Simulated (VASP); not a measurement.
**CsAs: single point with PBE**

CsAs:

```
Cs As
1.0
     0.00000    4.11701    4.11701
     4.11701    0.00000    4.11701
     4.11701    4.11701    0.00000
Cs As
1 1
Direct
  0.00000 0.00000 0.00000
  0.75000 0.75000 0.75000
```

The cell was generated, and may not be a known phase.

```yaml
Program: VASP 6.6.1
Task: single point
Functional: PBE
Potentials_or_basis: VASP PAW PBE potentials, release 64 (Cs_sv, As)
Cutoff: 500 eV
k_mesh: 12 × 12 × 12
Occupations: gaussian, width 0.1 eV
Spin: no spin polarisation
```

- Pressure: 0.0 GPa
- Band gap on the k mesh: zero (bands 7 and 8 overlap by 0.28 eV)

Levels at points of the mesh, in eV from the Fermi level:
```csv
k point,band 5,band 6,band 7,band 8,band 9,band 10
"(0.00, 0.00, 0.00)",-8.15,-0.13,-0.13,-0.13,2.48,5.19
"(0.50, 0.00, 0.00)",-7.82,-0.31,-0.01,-0.01,4.41,4.47
"(0.50, 0.50, 0.00)",-7.70,-0.54,0.15,0.15,3.66,4.41
```

Run time: 2.5 min on 1 thread of Intel(R) Xeon(R) Processor (Emerald Rapids), with other jobs on the host, peak memory 0.34 GiB.

Caveat: spin-orbit coupling is left out, which moves the levels of the heavy elements.
